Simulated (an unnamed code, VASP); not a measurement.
**TaN in VASP and in the unnamed code**

```
CELL_PARAMETERS angstrom
2.95047 0.00000 0.00000
-1.47524 2.55518 0.00000
0.00000 0.00000 2.89735
ATOMIC_POSITIONS crystal
Ta 0.33333 0.66667 0.50000
N 0.00000 0.00000 0.00000
```

Alike in both runs: functional PBE; k mesh 18 × 18 × 14; occupations fermi-dirac, width 0.15 eV; no spin polarisation.

The unnamed code relaxed the structure, and its values are those at the end. VASP's run is a single point on that final structure, the one shown.

```csv
,VASP,unnamed code
version,VASP 6.6.1,unnamed code
potentials or method,"VASP PAW PBE potentials, release 64 (Ta_pv, N)","scalar-relativistic, plane waves, PAW"
plane-wave cutoff (eV),520,420
valence electrons in the cell,16,18
```

```tsv
	VASP	unnamed code	unnamed code less VASP
gap on the k mesh at the Fermi level (eV)	none	none	-
pressure (GPa)	0.7	0.0	-0.66
```

A gap of «none» marks a metal or a gap that the smearing closes. With one functional, cell and mesh, what is left measures potentials, basis and numerics. VASP's potentials hold 16 valence electrons a cell and the unnamed code's 18, so a difference there can come from the potentials and not from the codes.

Spin-orbit coupling is off throughout.

Cost of the runs:

- unnamed code: 30 s of wall time on 1 thread of an Intel Xeon Platinum 8488C (Sapphire Rapids), started by `dft run input.yaml --threads 1 --pin off --max-ram 3072MiB --backend cpu --events-out ev --progress --plain --runs-dir out`.

Each time is that of a single run on a shared host, so it is rough. The unnamed code's time covers its whole relaxation, of 4 steps. The unnamed code was a development build.
